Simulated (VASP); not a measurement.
**Ga4AsP3: single point with PBE**

The system is Ga4AsP3.

```
P Ga As
1.0
     3.89362    0.00000    0.00000
     0.00000    7.78514    0.00000
     0.00000    0.00000    5.50030
P Ga As
3 4 1
Cartesian
  0.0000 1.9176 0.0000
  1.9468 0.0000 2.7497
  0.0000 5.8675 0.0000
  1.9468 1.8948 4.1488
  0.0000 0.0000 1.3966
  1.9468 5.8904 4.1488
  0.0000 3.8926 1.3059
  1.9468 3.8926 2.7512
```

* Program: VASP 6.6.1
* Task: single point
* Functional: PBE
* Potentials or basis: VASP PAW PBE potentials, release 64 (P, Ga_d, As)
* Cutoff: 520 eV
* k mesh: 6 × 4 × 6
* Occupations: fermi-dirac, width 0.02 eV
* Spin: no spin polarisation
* Dipole correction: no
* Further INCAR settings: ALGO = Normal; EDIFF = 1e-07; NBANDS = 46

| Property | Result |
| --- | --- |
| Pressure | 2.6 GPa |
| Largest force | 0.080 eV/Å |
| Band gap on the k mesh | 1.40 eV (least direct gap 1.40 eV) |

Forces on the atoms (eV/Å):
```
P    0.000 -0.006  0.000
P    0.000  0.000 -0.011
P    0.000  0.006  0.000
Ga   0.000 -0.044  0.037
Ga   0.000  0.000  0.004
Ga   0.000  0.044  0.037
Ga   0.000  0.000 -0.080
As   0.000  0.000  0.014
```

Levels at points of the mesh, in eV from the valence-band top:
| k point | band 34 | band 35 | band 36 | band 37 | band 38 | band 39 |
| --- | --- | --- | --- | --- | --- | --- |
| (0.00, 0.00, 0.00) | -0.06 | -0.05 | 0.00 | 1.40 | 1.56 | 1.69 |
| (0.50, 0.00, 0.00) | -2.64 | -1.40 | -1.10 | 1.42 | 1.68 | 1.73 |
| (0.00, 0.50, 0.00) | -1.35 | -0.49 | -0.12 | 1.92 | 2.17 | 2.72 |
| (0.50, 0.50, 0.00) | -2.55 | -2.49 | -2.39 | 2.67 | 2.68 | 2.77 |
| (0.00, 0.00, 0.50) | -1.15 | -1.15 | -0.90 | 1.40 | 1.45 | 1.97 |
| (0.50, 0.00, 0.50) | -1.18 | -1.16 | -1.02 | 1.43 | 1.45 | 4.46 |
| (0.00, 0.50, 0.50) | -1.63 | -1.60 | -1.05 | 2.46 | 2.48 | 2.50 |
| (0.50, 0.50, 0.50) | -2.02 | -1.94 | -1.88 | 3.21 | 3.21 | 3.38 |

Wall time 6.2 min on 1 thread of Intel(R) Xeon(R) Platinum 8488C (Sapphire Rapids), on a shared host, peak memory 0.45 GiB.

A k mesh can miss the band edges.
